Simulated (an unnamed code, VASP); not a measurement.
**NbSi in VASP and in the unnamed code**

```
CELL_PARAMETERS angstrom
3.15644 0.00000 0.00000
0.00000 3.15644 0.00000
0.00000 0.00000 3.15644
ATOMIC_POSITIONS crystal
Nb 0.00000 0.00000 0.00000
Si 0.50000 0.50000 0.50000
```

Alike in both runs: task relaxation of cell and atoms; functional PBE-based screened hybrid with a share of 0.25 of exact exchange and HFSCREEN = 0.3; k mesh 4 × 4 × 4; occupations fermi-dirac, width 0.05 eV; no spin polarisation.

|  | VASP | unnamed code |
| --- | --- | --- |
| version | VASP 6.6.1 | unnamed code |
| potentials or method | VASP PAW PBE potentials, release 64 (Nb_sv, Si) | unnamed-code PAW |
| plane-wave cutoff (eV) | 500 | 420 |
| valence electrons in the cell | 17 | 17 |

The unnamed code gave:

```
gap on the k mesh at the Fermi level, each at its own relaxed structure (eV)  : none
relaxed volume (Å³/atom)                                                      : 15.66
relaxed length of the cell vector where the two differ most in proportion (Å) : 3.152
```

Problem. Which values does VASP return?

Solution. gap on the k mesh at the Fermi level, each at its own relaxed structure (eV): none; relaxed volume (Å³/atom): 15.62; relaxed length of the cell vector where the two differ most in proportion (Å): 3.149.

VASP's potentials were made for PBE, not for PBE-based screened hybrid. A gap of «none» marks a metal or a gap that the smearing closes.

The k mesh is coarse, so the values compare programs but aren't converged. Noted on the unnamed code's run: the plane-wave basis is chosen anew once the cell has moved, so the energies of steps on either side of that aren't comparable.

Time and hardware:

|  | VASP | unnamed code |
| --- | --- | --- |
| wall time | not given | 14 s |
| run on | 1 core | 2 threads |
| processor | Intel Xeon 8259CL | AMD EPYC 7R13 (Zen 3) |
| GPUs | none | 1 NVIDIA H100 GPU |
| launch command | `mpirun -np 1 vasp_std > vasp.out` | not recorded |

Each run was timed once on a shared host, so it is rough. The unnamed code's time covers its whole relaxation, of 4 steps. The unnamed code was a development build.
